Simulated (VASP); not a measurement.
# In2SbAs (P-4m2) in VASP: single point with PBE

Aim: the single point of In2SbAs with PBE.

Everything below comes from runs of VASP 6.6.1. Logs are shortened: lines on timing, memory, paths and dates and some standing lists are left out, and cuts for length are marked.

### Step 1. The cell of the first run

The structure is tetragonal, space group P-4m2 (No. 115). The conventional cell has a = 4.533 Å, b = 4.533 Å, c = 6.417 Å, α = 90.00°, β = 90.00°, γ = 90.00°. In (site symmetry 2mm) has 2 As at 2.72 Å and 2 Sb at 2.84 Å within 3.6 Å. Sb (site symmetry -4m2) has 4 In at 2.84 Å within 3.7 Å. As (site symmetry -4m2) has 4 In at 2.72 Å within 3.6 Å.

### Step 2. Single point, PBE

INCAR

```
SYSTEM = In2SbAs
ALGO = Normal ; EDIFF = 1E-6
ENCUT = 520 ; GGA = PE
ISIF = 2 ; ISMEAR = 0
LASPH = .True. ; LCHARG = .False.
LREAL = .False. ; LWAVE = .False.
NBANDS = 26 ; NELM = 60
PREC = Accurate ; SIGMA = 0.1
```

KPOINTS

```
k-points
0
Gamma
  10 10 8
  0 0 0
```

POSCAR

```
In2SbAs
1.0
    4.5326094378      0.0000000000      0.0000000000
    0.0000000000      4.5326094378      0.0000000000
    0.0000000000      0.0000000000      6.4173236498
In Sb As
2 1 1
Direct
    0.5000000000      0.0000000000      0.7664567190
    0.0000000000      0.5000000000      0.2335432810
    0.0000000000      0.0000000000      0.5000000000
    0.5000000000      0.5000000000      0.0000000000
```

Potentials or basis: VASP PAW PBE potentials, release 64 (In_d, Sb, As).

Started as:

```
$ cat potpaw_PBE.64/In_d/POTCAR potpaw_PBE.64/Sb/POTCAR potpaw_PBE.64/As/POTCAR > POTCAR
$ mpirun -np 1 vasp_std > vasp.out
```

OUTCAR:

```text
SYSTEM = In2SbAs
   EDIFF = 1E-6
   ENCUT = 520
   GGA = PE
   ISIF = 2
   ISMEAR = 0
   LASPH = .True.
   LREAL = .False.
   NELM = 60
   PREC = Accurate

 ion  position               nearest neighbor table
   1  0.500  0.000  0.766-   4 2.72   4 2.72   3 2.84   3 2.84
   2  0.000  0.500  0.234-   4 2.72   4 2.72   3 2.84   3 2.84
   3  0.000  0.000  0.500-   1 2.84   2 2.84   2 2.84   1 2.84
   4  0.500  0.500  0.000-   1 2.72   2 2.72   1 2.72   2 2.72

  LATTYP: Found a simple tetragonal cell.
 ALAT       =     4.5326094378
 C/A-ratio  =     1.4158121801

  Lattice vectors:

 A1 = (   4.5326094378,   0.0000000000,   0.0000000000)
 A2 = (   0.0000000000,   4.5326094378,   0.0000000000)
 A3 = (   0.0000000000,   0.0000000000,   6.4173236498)

Analysis of symmetry for initial positions (statically):
=====================================================================
 Subroutine PRICEL returns:
 Original cell was already a primitive cell.

 Routine SETGRP: Setting up the symmetry group for a
 simple tetragonal supercell.

 Subroutine GETGRP returns: Found  8 space group operations
 (whereof  8 operations were pure point group operations)
 out of a pool of 16 trial point group operations.

The static configuration has the point symmetry D_2d.

Analysis of symmetry for dynamics (positions and initial velocities):
=====================================================================
 Subroutine PRICEL returns:
 Original cell was already a primitive cell.

 Routine SETGRP: Setting up the symmetry group for a
 simple tetragonal supercell.

 Subroutine GETGRP returns: Found  8 space group operations
 (whereof  8 operations were pure point group operations)
 out of a pool of 16 trial point group operations.

The dynamic configuration has the point symmetry D_2d.

 Subroutine INISYM returns: Found  8 space group operations
 (whereof  8 operations are pure point group operations),
 and found     1 'primitive' translations

----------------------------------------------------------------------------------------

                                     Primitive cell

  volume of cell :     131.8410

  direct lattice vectors                    reciprocal lattice vectors
     4.532609438  0.000000000  0.000000000     0.220623465  0.000000000  0.000000000
     0.000000000  4.532609438  0.000000000     0.000000000  0.220623465  0.000000000
     0.000000000  0.000000000  6.417323650     0.000000000  0.000000000  0.155828201

  length of vectors
     4.532609438  4.532609438  6.417323650     0.220623465  0.220623465  0.155828201

  position of ions in fractional coordinates (direct lattice)
     0.500000000  0.000000000  0.766456719
     0.000000000  0.500000000  0.233543281
     0.000000000  0.000000000  0.500000000
     0.500000000  0.500000000  0.000000000

  ion indices of the primitive-cell ions
   primitive index   ion index
                 1           1
                 2           2
                 3           3
                 4           4

----------------------------------------------------------------------------------------

 KPOINTS: k-points

Automatic generation of k-mesh.
 Grid dimensions read from file:
 generate k-points for:   10   10    8

 Generating k-lattice:

  Cartesian coordinates                     Fractional coordinates (reciprocal lattice)
     0.022062347  0.000000000  0.000000000     0.100000000  0.000000000  0.000000000
     0.000000000  0.022062347  0.000000000     0.000000000  0.100000000  0.000000000
     0.000000000  0.000000000  0.019478525     0.000000000  0.000000000  0.125000000

  Length of vectors
     0.022062347  0.022062347  0.019478525

  Shift w.r.t. Gamma in fractional coordinates (k-lattice)
     0.000000000  0.000000000  0.000000000

 Subroutine IBZKPT returns following result:
 ===========================================

 Found    105 irreducible k-points:

 Following reciprocal coordinates:
            Coordinates               Weight
  0.000000  0.000000  0.000000      1.000000
  0.100000  0.000000  0.000000      4.000000
  0.200000  0.000000  0.000000      4.000000
  0.300000  0.000000  0.000000      4.000000
  0.400000  0.000000  0.000000      4.000000
  0.500000  0.000000  0.000000      2.000000
[... 16 lines left out ...]
  0.100000  0.000000  0.125000      8.000000
  0.200000  0.000000  0.125000      8.000000
 [... further k-points ...]
   k-points           NKPTS =    105   k-points in BZ     NKDIM =    105   number of bands    NBANDS=     26
   number of dos      NEDOS =    301   number of ions     NIONS =      4
   total plane-waves  NPLWV =  62208
   dimension x,y,z NGX =    36 NGY =   36 NGZ =   48
   dimension x,y,z NGXF=    72 NGYF=   72 NGZF=   96
   ions per type =               2   1   1
   NGX,Y,Z   is equivalent  to a cutoff of  13.20, 13.20, 12.43 a.u.
   NGXF,Y,Z  is equivalent  to a cutoff of  26.41, 26.41, 24.87 a.u.
 SYSTEM =  In2SbAs
   PREC   = accura    normal or accurate (medium, high low for compatibility)
   ISTART =      0    job   : 0-new  1-cont  2-samecut
   ICHARG =      2    charge: 1-file 2-atom 10-const
   ISPIN  =      1    spin polarized calculation?
   LNONCOLLINEAR =      F non collinear calculations
   LSORBIT =      F    spin-orbit coupling
   LASPH  =      T    aspherical Exc in radial PAW
   ENCUT  =  520.0 eV  38.22 Ry    6.18 a.u.   8.43  8.43 11.93*2*pi/ulx,y,z
   NELM   =     60;   NELMIN=  2; NELMDL= -5     # of ELM steps
   EDIFF  = 0.1E-05   stopping-criterion for ELM
   LREAL  =      F    real-space projection
   EDIFFG = 0.1E-04   stopping-criterion for IOM
   NSW    =      0    number of steps for IOM
   IBRION =     -1    ionic relax: 0-MD 1-quasi-New 2-CG
   NFREE  =      0    steps in history (QN), initial steepest desc. (CG)
   ISIF   =      2    stress and relaxation
   ISYM   =      2    0-nonsym 1-usesym 2-fastsym
   POTIM  = 0.5000    time-step for ionic-motion
   TEBEG  =    0.0;   TEEND  =   0.0 temperature during run
   PSTRESS=    0.0 pullay stress
   NELECT =      36.0000    total number of electrons
   NUPDOWN=      -1.0000    fix difference up-down
   EMIN   =  10.00;   EMAX   =-10.00  energy-range for DOS
   EFERMI =   0.00;   METHOD = LEGACY
   ISMEAR =     0;   SIGMA  =   0.10  broadening in eV -4-tet -1-fermi 0-gaus
   EFERMI_NEDOS =   21; number of points for ismear=-14 and -15
   IALGO  =     38    algorithm
   IMIX   =      4    mixing-type and parameters
     AMIX     =   0.40;   BMIX     =  1.00
     AMIX_MAG =   1.60;   BMIX_MAG =  1.00
  volume/ion in A,a.u.               =      32.96       222.43
  Fermi-wavevector in a.u.,A,eV,Ry     =   1.062084  2.007048 15.347673  1.128022
  Thomas-Fermi vector in A             =   2.197522
   LORBIT       =      0    0 simple, 1 ext, 2 COOP (PROOUT), +10 PAW based schemes
   GGA     = PE    functional components
   LHFCALC =     F    Hartree Fock is set to
   AEXX    =    0.0000 exact exchange contribution
   IVDW    =     0    specifies the selected vdW correction
   LEPSILON=     F    determine dielectric tensor
   LRPA    =     F    only Hartree local field effects (RPA)
 non-spin polarized calculation
 Gauss-broadening in eV      SIGMA  =   0.10
  energy-cutoff  :      520.00
  volume of cell :      131.84
 maximum number of plane-waves:      3579
 NGX is ok and might be reduce to    36
   NGX = 17   NGY = 17   NGZ = 23

 number of electron      36.0000010 magnetization

 Free energy of the ion-electron system (eV)
  ---------------------------------------------------
  ext. energy  EPLUGINS =         0.00000000
  ---------------------------------------------------
  free energy    TOTEN  =       -14.58761281 eV

  energy without entropy =      -14.58729176  energy(sigma->0) =      -14.58745229

 E-fermi :   4.2686     XC(G=0):  -8.5881

 val. band max:        4.2166897739   @ k =   0.0000   0.0000   0.0000
 cond. band min:       4.4050182943   @ k =   0.5000   0.0000   0.5000
 fundamental gap:      0.1883285204
 Fermi energy:         4.2686296842

 k-point     1 :       0.0000    0.0000    0.0000
  band No.  band energies     occupation
      1     -10.3227      2.00000
      2     -10.2281      2.00000
      3     -10.2281      2.00000
      4     -10.2239      2.00000
      5     -10.1782      2.00000
      6     -10.1782      2.00000
[... 18 lines left out ...]
     25      10.4679      0.00000
     26      12.2986      0.00000

 k-point     2 :       0.1000    0.0000    0.0000
  band No.  band energies     occupation
      1     -10.3205      2.00000
      2     -10.2319      2.00000
      3     -10.2270      2.00000
      4     -10.2219      2.00000
      5     -10.1807      2.00000
      6     -10.1794      2.00000
[... 18 lines left out ...]
     25      10.8329      0.00000
     26      11.7275      0.00000

 k-point     3 :       0.2000    0.0000    0.0000
  band No.  band energies     occupation
      1     -10.3150      2.00000
      2     -10.2418      2.00000
      3     -10.2237      2.00000
      4     -10.2175      2.00000
      5     -10.1861      2.00000
      6     -10.1827      2.00000
[... 18 lines left out ...]
     25      10.8947      0.00000
     26      11.1755      0.00000

 k-point     4 :       0.3000    0.0000    0.0000
  band No.  band energies     occupation
      1     -10.3086      2.00000
      2     -10.2543      2.00000
      3     -10.2189      2.00000
      4     -10.2131      2.00000
      5     -10.1907      2.00000
      6     -10.1878      2.00000
[... 18 lines left out ...]
     25      10.3771      0.00000
     26      10.4007      0.00000
[... 496 lines left out ...]
      1     -10.3200      2.00000
      2     -10.2272      2.00000
      3     -10.2266      2.00000
      4     -10.2266      2.00000
      5     -10.1798      2.00000
      6     -10.1798      2.00000
[... 18 lines left out ...]
     25      10.7610      0.00000
     26      12.0029      0.00000

 k-point    23 :       0.1000    0.0000    0.1250
  band No.  band energies     occupation
      1     -10.3179      2.00000
      2     -10.2326      2.00000
      3     -10.2256      2.00000
      4     -10.2230      2.00000
      5     -10.1822      2.00000
      6     -10.1810      2.00000
[... 18 lines left out ...]
     25      11.0364      0.00000
     26      11.2856      0.00000

 k-point    24 :       0.2000    0.0000    0.1250
  band No.  band energies     occupation
      1     -10.3129      2.00000
      2     -10.2428      2.00000
      3     -10.2227      2.00000
      4     -10.2181      2.00000
      5     -10.1874      2.00000
      6     -10.1843      2.00000
[... 18 lines left out ...]
     25      10.3709      0.00000
     26      10.9426      0.00000

 [... further k-points ...]

------------------------ aborting loop because EDIFF is reached ----------------------------------------

  FORCE on cell =-STRESS in cart. coord.  units (eV):
  Direction    XX          YY          ZZ          XY          YZ          ZX
  --------------------------------------------------------------------------------------
  -------------------------------------------------------------------------------------
  Total        0.0133869      0.0133869      0.0112249      0.0000000      0.0000000      0.0000000
  in kB        0.1626825      0.1626825      0.1364085      0.0000000      0.0000000      0.0000000
  external PRESSURE =       0.1539245 kB  Pullay stress =       0.0000000 kB

 VOLUME and BASIS-vectors are now :
 -----------------------------------------------------------------------------
  energy-cutoff  :      520.00
  volume of cell :      131.84
      direct lattice vectors                 reciprocal lattice vectors
     4.532609438  0.000000000  0.000000000     0.220623465  0.000000000  0.000000000
     0.000000000  4.532609438  0.000000000     0.000000000  0.220623465  0.000000000
     0.000000000  0.000000000  6.417323650     0.000000000  0.000000000  0.155828201

 POSITION                                       TOTAL-FORCE (eV/Angst)
 -----------------------------------------------------------------------------------
      2.26630      0.00000      4.91860         0.000000     -0.000000     -0.008421
      0.00000      2.26630      1.49872         0.000000     -0.000000      0.008421
      0.00000      0.00000      3.20866         0.000000     -0.000000      0.000000
      2.26630      2.26630      0.00000        -0.000000      0.000000      0.000000
 -----------------------------------------------------------------------------------
    total drift:                                0.000000      0.000000     -0.000000

  FREE ENERGIE OF THE ION-ELECTRON SYSTEM (eV)
  ---------------------------------------------------
  free  energy   TOTEN  =       -14.5876128107 eV

  energy  without entropy=      -14.5872917612  energy(sigma->0) =      -14.58745229
```

Run time: 5.6 min. Hardware: 1 thread of Intel Xeon Platinum 8259CL at 2.50GHz (Skylake/Cascade Lake), shared host; peak memory 0.5 GiB.

Results:

- Free energy: -14.5876 eV
- Pressure: 0.0 GPa
- Largest force: 0.008 eV/Å
- Band gap on the k mesh: zero (filled and empty bands touch)

Forces on the atoms (eV/Å):
```
In   0.000  0.000 -0.008
In   0.000  0.000  0.008
Sb   0.000  0.000  0.000
As   0.000  0.000  0.000
```

Caveat: semilocal functionals underestimate gaps, and a narrow one can read as zero; spin-orbit coupling is left out, which moves the levels of the heavy elements.

The gap in the log of VASP goes by the Fermi energy; the results here count the filled bands.